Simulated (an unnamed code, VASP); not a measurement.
# Two plane-wave programs on Pt

```
Pt
1.0
     2.82505    0.00000    0.00000
    -1.41253    2.44657    0.00000
     0.00000    0.00000    4.87812
Pt
2
Direct
  0.66667 0.33333 0.75000
  0.33333 0.66667 0.25000
```

Alike in both runs: task single point; functional LDA; k mesh 21 × 21 × 10; occupations gaussian, width 0.15 eV; no spin polarisation.

|  | VASP | unnamed code |
| --- | --- | --- |
| version | VASP 6.6.1 | unnamed code |
| potentials or method | VASP PAW LDA potentials, release 64 (Pt), cutoff 520 eV | scalar-relativistic, plane waves, PAW |
| valence electrons in the cell | 20 | 36 |

VASP gave:

```
gap on the k mesh at the Fermi level (eV)                     : none
pressure (GPa)                                                : -26.6
traceless stress, the component that is largest in VASP (GPa) : 1.56
```

Q: Estimate the unnamed code's values.

A: gap on the k mesh at the Fermi level (eV): none; pressure (GPa): -27.1; traceless stress, the component that is largest in VASP (GPa): 1.83.

LDA's correlation is that of Perdew and Zunger in VASP and of Perdew and Wang (1992) in the unnamed code. A gap of «none» marks a metal or a gap that the smearing closes. VASP's potentials hold 20 valence electrons a cell and the unnamed code's 36, so a difference there can come from the potentials and not from the codes.

Spin-orbit coupling is off throughout.

Time and hardware:

|  | VASP | unnamed code |
| --- | --- | --- |
| wall time | not given | 2.3 s |
| run on | 1 core | 2 threads |
| processor | Intel Xeon Platinum 8375C (Ice Lake) | Intel Xeon 6975P-C (Granite Rapids) |
| launch command | `mpirun -np 1 vasp_std > vasp.out` | `dft run input.yaml --threads 2 --pin off --max-ram 4096MiB --backend cpu --events-out ev --progress --plain --runs-dir out` |

Each run was timed once on a host shared with other jobs, which can slow it. A run may also have computed things that aren't shown. The unnamed code was a development build.
